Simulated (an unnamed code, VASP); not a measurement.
Two plane-wave programs on CO

```
CELL_PARAMETERS angstrom
2.66866 0.00000 0.00000
-1.33433 2.31113 0.00000
0.00000 0.00000 4.00155
ATOMIC_POSITIONS crystal
C 0.66667 0.33333 0.00000
O 0.00000 0.00000 0.50000
```

Alike in both runs: task relaxation of cell and atoms; functional PBE; k mesh 6 × 6 × 4; occupations gaussian, width 0.1 eV; collinear spin.

|  | VASP | unnamed code |
| --- | --- | --- |
| version | VASP 6.6.1 | unnamed code |
| potentials or method | VASP PAW PBE potentials, release 64 (C, O), cutoff 600 eV | scalar-relativistic, plane waves, PAW |
| valence electrons in the cell | 10 | 10 |

The unnamed code gave:

| Property | Result |
| --- | --- |
| gap on the k mesh at the Fermi level, each at its own relaxed structure (eV) | none |
| net moment per atom (μB) | 0.00 |
| relaxed volume (Å³/atom) | 7.82 |
| relaxed cell length with the largest relative difference (Å) | 2.644 |

Q: What did VASP give for the same quantities?

A: gap on the k mesh at the Fermi level, each at its own relaxed structure (eV): none; net moment per atom (μB): 0.00; relaxed volume (Å³/atom): 7.79; relaxed cell length with the largest relative difference (Å): 2.638.

A gap of «none» marks a metal or a gap that the smearing closes. The unnamed code's warnings: seeded moment not kept.

The k mesh is coarse, so the values compare programs but aren't converged. Noted on VASP's run: the volume moved by over 15 %.

Run times:

|  | VASP | unnamed code |
| --- | --- | --- |
| wall time | not given | 31 s |
| run on | 1 core | 1 thread |
| processor | Intel Xeon 6975P-C (Granite Rapids) | Arm Neoverse V1 |
| launch command | `mpirun -np 1 vasp_std > vasp.out` | `dft run input.yaml --threads 1 --pin off --max-ram 2560MiB --backend cpu --events-out ev --progress --plain --runs-dir out` |

Each time is that of a single run on a host shared with other jobs, which can slow it. The unnamed code's time covers its whole relaxation, of 14 steps. The unnamed code was a development build.
